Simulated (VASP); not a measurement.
# TaNi3 (Fmmm) in VASP: further runs

TaNi3 is run at these levels: LDA; tasks: single point.

Program: VASP 6.6.1. These are calculated values, not measurements. Logs are shortened: lines on timing, memory, paths and dates and some standing lists are left out, and cuts for length are marked.

### Step 1. The cell of the first run

Symmetry: Fmmm, No. 69, orthorhombic system. Conventional cell: a = 4.880 Å, b = 4.889 Å, c = 7.100 Å, α = 90.00°, β = 90.00°, γ = 90.00°. Within 3.2 Å of Ta (site symmetry mmm) lie 12 Ni at 2.44 to 2.48 Å. Within 3.2 Å of Ni (site symmetry mmm) lie 4 Ta at 2.44 Å and 8 Ni at 2.48 Å. Within 3.2 Å of Ni (site symmetry 222) lie 8 Ni at 2.44 to 2.48 Å and 4 Ta at 2.48 Å.

### Step 2. Single point, LDA, collinear spin, ferromagnetic start (10.59 Å³/atom)

INCAR reads:

```
ALGO     = Normal         # electronic algorithm
EDIFF    = 1E-6           # SCF threshold, eV
ENCUT    = 600            # plane-wave cutoff, eV
GGA_COMPAT= False        
ISIF     = 2              # what is computed and relaxed
ISMEAR   = -1             # smearing method
ISPIN    = 2              # spin polarisation
LASPH    = True           # aspherical terms in the spheres
LCHARG   = False          # write CHGCAR
LMAXMIX  = 4              # l up to which the mixer works
LORBIT   = 11             # projections on sites
LREAL    = False          # projectors in reciprocal space
LWAVE    = False          # write WAVECAR
MAGMOM   = 0.6 1.5 1.5 1.5 # initial moments
NBANDS   = 32             # bands
NELM     = 200            # most SCF steps
PREC     = Accurate       # precision mode
SIGMA    = 0.05           # smearing width, eV
```

KPOINTS reads:

```
k-points
0
Gamma
  8 8 8
```

POSCAR reads:

```
TaNi3
1.0
    0.0000000000      2.4447243875      3.5500054574
    2.4401644440      0.0000000000      3.5500054574
    2.4401644440      2.4447243875      0.0000000000
Ta Ni
1 3
Direct
    0.0000000000      0.0000000000      0.0000000000
    0.5000000000      0.5000000000      0.5000000000
    0.2500000000      0.2500000000      0.2500000000
    0.7500000000      0.7500000000      0.7500000000
```

Potentials or basis: VASP PAW LDA potentials, release 64 (Ta_pv, Ni).

Run with:

```
> cat potpaw_LDA.64/Ta_pv/POTCAR potpaw_LDA.64/Ni/POTCAR > POTCAR
> mpirun -np 1 vasp_std > vasp.out
```

OUTCAR:

```text
EDIFF = 1E-6
   ENCUT = 600
   ISIF = 2
   ISMEAR = -1
   ISPIN = 2
   LASPH = True
   LORBIT = 11
   LREAL = False
   NELM = 200
   PREC = Accurate

 ion  position               nearest neighbor table
   1  0.000  0.000  0.000-   2 2.44   2 2.44   2 2.44   2 2.44   4 2.48   4 2.48   3 2.48   3 2.48
                             4 2.48   3 2.48   4 2.48   3 2.48
   2  0.500  0.500  0.500-   1 2.44   1 2.44   1 2.44   1 2.44   3 2.48   3 2.48   4 2.48   4 2.48
                             4 2.48   4 2.48   3 2.48   3 2.48
   3  0.250  0.250  0.250-   4 2.44   4 2.44   4 2.44   4 2.44   1 2.48   2 2.48   2 2.48   1 2.48
                             2 2.48   2 2.48   1 2.48   1 2.48
   4  0.750  0.750  0.750-   3 2.44   3 2.44   3 2.44   3 2.44   2 2.48   1 2.48   1 2.48   2 2.48
                             2 2.48   1 2.48   2 2.48   1 2.48

  LATTYP: Found a face centered orthorhombic cell.
 ALAT       =     4.8803288880
 B/A-ratio  =     1.0018687034
 C/A-ratio  =     1.4548222216

  Lattice vectors:

 A1 = (   0.0000000000,   2.4447243875,   3.5500054574)
 A2 = (   2.4401644440,   0.0000000000,   3.5500054574)
 A3 = (   2.4401644440,   2.4447243875,   0.0000000000)

Analysis of symmetry for initial positions (statically):
=====================================================================
 Subroutine PRICEL returns:
 Original cell was already a primitive cell.

 Routine SETGRP: Setting up the symmetry group for a
 face centered orthorhombic supercell.

 Subroutine GETGRP returns: Found  8 space group operations
 (whereof  8 operations were pure point group operations)
 out of a pool of  8 trial point group operations.

The static configuration has the point symmetry D_2h.

Analysis of symmetry for dynamics (positions and initial velocities):
=====================================================================
 Subroutine PRICEL returns:
 Original cell was already a primitive cell.

 Routine SETGRP: Setting up the symmetry group for a
 face centered orthorhombic supercell.

 Subroutine GETGRP returns: Found  8 space group operations
 (whereof  8 operations were pure point group operations)
 out of a pool of  8 trial point group operations.

The dynamic configuration has the point symmetry D_2h.

Analysis of structural, dynamic, and magnetic symmetry:
=====================================================================
 Subroutine PRICEL returns:
 Original cell was already a primitive cell.

 Routine SETGRP: Setting up the symmetry group for a
 face centered orthorhombic supercell.

 Subroutine GETGRP returns: Found  8 space group operations
 (whereof  8 operations were pure point group operations)
 out of a pool of  8 trial point group operations.

The overall configuration has the point symmetry D_2h.

 Subroutine INISYM returns: Found  8 space group operations
 (whereof  8 operations are pure point group operations),
 and found     1 'primitive' translations

----------------------------------------------------------------------------------------

                                     Primitive cell

  volume of cell :      42.3553

  direct lattice vectors                    reciprocal lattice vectors
     0.000000000  2.444724387  3.550005457    -0.204904223  0.204522032  0.140844854
     2.440164444  0.000000000  3.550005457     0.204904223 -0.204522032  0.140844854
     2.440164444  2.444724387  0.000000000     0.204904223  0.204522032 -0.140844854

  length of vectors
     4.310361479  4.307776835  3.454139523     0.321950734  0.321950734  0.321950734

  position of ions in fractional coordinates (direct lattice)
     0.000000000  0.000000000  0.000000000
     0.500000000  0.500000000  0.500000000
     0.250000000  0.250000000  0.250000000
     0.750000000  0.750000000  0.750000000

  ion indices of the primitive-cell ions
   primitive index   ion index
                 1           1
                 2           2
                 3           3
                 4           4

----------------------------------------------------------------------------------------

 KPOINTS: k-points

[... 22 lines left out ...]
 Following reciprocal coordinates:
            Coordinates               Weight
  0.000000  0.000000  0.000000      1.000000
  0.125000  0.000000  0.000000      8.000000
  0.250000  0.000000  0.000000      8.000000
  0.375000 -0.000000 -0.000000      8.000000
  0.500000  0.000000  0.000000      4.000000
  0.125000  0.125000  0.000000      2.000000
[... 16 lines left out ...]
  0.250000  0.000000  0.125000      8.000000
  0.375000 -0.000000  0.125000      8.000000
 [... further k-points ...]
   k-points           NKPTS =     95   k-points in BZ     NKDIM =     95   number of bands    NBANDS=     32
   number of dos      NEDOS =    301   number of ions     NIONS =      4
   total plane-waves  NPLWV =  36288
   dimension x,y,z NGX =    36 NGY =   36 NGZ =   28
   dimension x,y,z NGXF=    72 NGYF=   72 NGZF=   56
   ions per type =               1   3
   NGX,Y,Z   is equivalent  to a cutoff of  13.88, 13.89, 13.48 a.u.
   NGXF,Y,Z  is equivalent  to a cutoff of  27.77, 27.79, 26.95 a.u.
 SYSTEM =  unknown system
   PREC   = accura    normal or accurate (medium, high low for compatibility)
   ISTART =      0    job   : 0-new  1-cont  2-samecut
   ICHARG =      2    charge: 1-file 2-atom 10-const
   ISPIN  =      2    spin polarized calculation?
   LNONCOLLINEAR =      F non collinear calculations
   LSORBIT =      F    spin-orbit coupling
   LASPH  =      T    aspherical Exc in radial PAW
   ENCUT  =  600.0 eV  44.10 Ry    6.64 a.u.   8.61  8.60  6.90*2*pi/ulx,y,z
   NELM   =    200;   NELMIN=  2; NELMDL= -5     # of ELM steps
   EDIFF  = 0.1E-05   stopping-criterion for ELM
   LREAL  =      F    real-space projection
   EDIFFG = 0.1E-04   stopping-criterion for IOM
   NSW    =      0    number of steps for IOM
   IBRION =     -1    ionic relax: 0-MD 1-quasi-New 2-CG
   NFREE  =      0    steps in history (QN), initial steepest desc. (CG)
   ISIF   =      2    stress and relaxation
   ISYM   =      2    0-nonsym 1-usesym 2-fastsym
   POTIM  = 0.5000    time-step for ionic-motion
   TEBEG  =    0.0;   TEEND  =   0.0 temperature during run
   PSTRESS=    0.0 pullay stress
   NELECT =      41.0000    total number of electrons
   NUPDOWN=      -1.0000    fix difference up-down
   EMIN   =  10.00;   EMAX   =-10.00  energy-range for DOS
   EFERMI =   0.00;   METHOD = LEGACY
   ISMEAR =    -1;   SIGMA  =   0.05  broadening in eV -4-tet -1-fermi 0-gaus
   EFERMI_NEDOS =   21; number of points for ismear=-14 and -15
   IALGO  =     38    algorithm
   IMIX   =      4    mixing-type and parameters
     AMIX     =   0.40;   BMIX     =  1.00
     AMIX_MAG =   1.60;   BMIX_MAG =  1.00
  volume/ion in A,a.u.               =      10.59        71.46
  Fermi-wavevector in a.u.,A,eV,Ry     =   1.619447  3.060311 35.682762  2.622609
  Thomas-Fermi vector in A             =   2.713547
   LORBIT       =     11    0 simple, 1 ext, 2 COOP (PROOUT), +10 PAW based schemes
   GGA     = CA    functional components
   LHFCALC =     F    Hartree Fock is set to
   AEXX    =    0.0000 exact exchange contribution
   IVDW    =     0    specifies the selected vdW correction
   LEPSILON=     F    determine dielectric tensor
   LRPA    =     F    only Hartree local field effects (RPA)
 spin polarized calculation
  energy-cutoff  :      600.00
  volume of cell :       42.36
 maximum number of plane-waves:      1426
 NGX is ok and might be reduce to    36

 number of electron      40.9999986 magnetization       0.0001552

 number of electron      40.9999986 magnetization      -0.0000823

 Free energy of the ion-electron system (eV)
  ---------------------------------------------------
  ext. energy  EPLUGINS =         0.00000000
  ---------------------------------------------------
  free energy    TOTEN  =       -33.86708271 eV

  energy without entropy =      -33.85845372  energy(sigma->0) =      -33.86276822

 E-fermi :  10.4876     XC(G=0): -14.3581

 val. band max:       10.4858268384   @ k =  -0.2500   0.3750   0.3750
 cond. band min:      10.4963436344   @ k =  -0.3750   0.0000   0.3750
 fundamental gap:      0.0105167959
 Fermi energy:        10.4875762536

 spin component 1

 k-point     1 :       0.0000    0.0000    0.0000
  band No.  band energies     occupation
      1     -23.8062      1.00000
      2     -23.7944      1.00000
      3     -23.7918      1.00000
      4       0.4865      1.00000
      5       4.5626      1.00000
      6       5.1837      1.00000
[... 829 lines left out ...]
     31      23.3297      0.00000
     32      24.1441      0.00000

 [... further k-points ...]

 spin component 2

 k-point     1 :       0.0000    0.0000    0.0000
  band No.  band energies     occupation
      1     -23.8063      1.00000
      2     -23.7945      1.00000
      3     -23.7919      1.00000
      4       0.4865      1.00000
      5       4.5626      1.00000
      6       5.1837      1.00000
[... 829 lines left out ...]
     31      23.3297      0.00000
     32      24.1441      0.00000

 [... further k-points ...]

------------------------ aborting loop because EDIFF is reached ----------------------------------------

  FORCE on cell =-STRESS in cart. coord.  units (eV):
  Direction    XX          YY          ZZ          XY          YZ          ZX
  --------------------------------------------------------------------------------------
  -------------------------------------------------------------------------------------
  Total        7.7179036      7.5363448      7.6547308      0.0000000      0.0000000      0.0000000
  in kB      291.9455862    285.0777512    289.5559477      0.0000000      0.0000000      0.0000000
  external PRESSURE =     288.8597617 kB  Pullay stress =       0.0000000 kB

 VOLUME and BASIS-vectors are now :
 -----------------------------------------------------------------------------
  energy-cutoff  :      600.00
  volume of cell :       42.36
      direct lattice vectors                 reciprocal lattice vectors
     0.000000000  2.444724387  3.550005457    -0.204904223  0.204522032  0.140844854
     2.440164444  0.000000000  3.550005457     0.204904223 -0.204522032  0.140844854
     2.440164444  2.444724387  0.000000000     0.204904223  0.204522032 -0.140844854

 POSITION                                       TOTAL-FORCE (eV/Angst)
 -----------------------------------------------------------------------------------
      0.00000      0.00000      0.00000        -0.000000      0.000000      0.000000
      2.44016      2.44472      3.55001         0.000000     -0.000000      0.000000
      1.22008      1.22236      1.77500         0.000000      0.000000     -0.000000
      3.66025      3.66709      5.32501        -0.000000     -0.000000      0.000000
 -----------------------------------------------------------------------------------
    total drift:                                0.000000      0.000000      0.000000

  FREE ENERGIE OF THE ION-ELECTRON SYSTEM (eV)
  ---------------------------------------------------
  free  energy   TOTEN  =       -33.8670827104 eV

  energy  without entropy=      -33.8584537249  energy(sigma->0) =      -33.86276822

 total charge

# of ion       s       p       d       tot
------------------------------------------
    1        0.430   6.267   2.504   9.201
    2        0.616   0.652   8.496   9.764
    3        0.589   0.685   8.468   9.743
    4        0.589   0.685   8.468   9.743
--------------------------------------------------
tot          2.225   8.290  27.937  38.451

 magnetization (x)

# of ion       s       p       d       tot
------------------------------------------
    1        0.000   0.000   0.000   0.000
    2       -0.000  -0.000  -0.000  -0.000
    3        0.000  -0.000  -0.000  -0.000
    4        0.000  -0.000  -0.000  -0.000
--------------------------------------------------
tot          0.000  -0.000  -0.000  -0.000
```

Run time: 11 min. Hardware: 1 thread of Intel Xeon 8259CL, shared host; peak memory 0.34 GiB.

What came out:

| Property | Result |
| --- | --- |
| Free energy | -33.8671 eV |
| Pressure | 28.9 GPa |
| Net moment | 0.00 μB per cell |
| Valence electrons inside the program's atomic spheres | Ta 9.20; Ni 9.76, 9.74 (each value once) |

Caveat: the cell stands under pressure; the moments typed at the start vanished in this run; spin-orbit coupling is left out, which moves the levels of the heavy elements.

### Step 3. Single point, LDA, collinear spin, ferromagnetic start (11.31 Å³/atom)

This run uses another cell than the first one, of 11.31 Å³/atom.

INCAR reads:

```
ALGO = Normal ; EDIFF = 1E-6
ENCUT = 600 ; GGA_COMPAT = False
ISIF = 2 ; ISMEAR = -1
ISPIN = 2 ; LASPH = True
LCHARG = False ; LMAXMIX = 4
LORBIT = 11 ; LREAL = False
LWAVE = False ; MAGMOM = 0.6 1.5 1.5 1.5
NBANDS = 32 ; NELM = 200
PREC = Accurate ; SIGMA = 0.05
```

KPOINTS is that of step 2.

POSCAR reads:

```
TaNi3
1.0
    0.0000000000      2.4990692958      3.6289201695
    2.4944079872      0.0000000000      3.6289201695
    2.4944079872      2.4990692958      0.0000000000
Ta Ni
1 3
Direct
    0.0000000000      0.0000000000      0.0000000000
    0.5000000000      0.5000000000      0.5000000000
    0.2500000000      0.2500000000      0.2500000000
    0.7500000000      0.7500000000      0.7500000000
```

Potentials or basis: VASP PAW LDA potentials, release 64 (Ta_pv, Ni).

Run with:

```
> cat potpaw_LDA.64/Ta_pv/POTCAR potpaw_LDA.64/Ni/POTCAR > POTCAR
> mpirun -np 1 vasp_std > vasp.out
```

It took 12 min on 1 thread of Intel Xeon 8259CL, shared host; peak memory 0.35 GiB.

Results (log left out):

| Item | Value |
| --- | --- |
| Free energy | -34.1761 eV |
| Pressure | 6.5 GPa |
| Net moment | 0.00 μB per cell |
| Valence electrons inside the program's atomic spheres | Ta 9.04; Ni 9.61, 9.59 (each value once) |

Stress tensor (GPa, compression positive):
```
6.73 0.00 0.00
0.00 6.21 0.00
0.00 0.00 6.70
```

Levels at points of the mesh, in eV from the Fermi level:
Spin up:
```tsv
k point	band 16	band 17	band 18	band 19	band 20	band 21	band 22	band 23	band 24	band 25
(0.00, 0.00, 0.00)	-1.63	-1.36	-0.97	-0.34	1.21	1.24	1.44	1.44	2.33	4.11
(0.50, 0.00, 0.00)	-1.74	-1.55	-1.49	-1.01	-0.84	-0.47	0.32	2.09	2.60	3.16
(0.50, 0.50, 0.00)	-1.03	-1.02	-0.88	-0.84	-0.34	1.84	2.76	2.90	2.91	3.24
(0.50, 0.00, 0.50)	-1.71	-1.41	-1.28	-0.79	-0.19	0.45	1.02	1.18	1.58	2.05
(0.00, 0.50, 0.50)	-1.72	-1.42	-1.29	-0.79	-0.21	0.42	1.00	1.21	1.59	2.05
```
Spin down:
```csv
k point,band 18,band 19,band 20,band 21,band 22,band 23
"(0.00, 0.00, 0.00)",-0.97,-0.34,1.21,1.24,1.44,1.44
"(0.50, 0.00, 0.00)",-1.49,-1.01,-0.84,-0.47,0.32,2.09
"(0.50, 0.50, 0.00)",-0.88,-0.84,-0.34,1.84,2.76,2.90
"(0.50, 0.00, 0.50)",-1.28,-0.79,-0.19,0.45,1.02,1.18
"(0.00, 0.50, 0.50)",-1.29,-0.79,-0.21,0.42,1.00,1.21
```

Caveat: the cell stands under pressure; the moments typed at the start vanished in this run; spin-orbit coupling is left out, which moves the levels of the heavy elements.
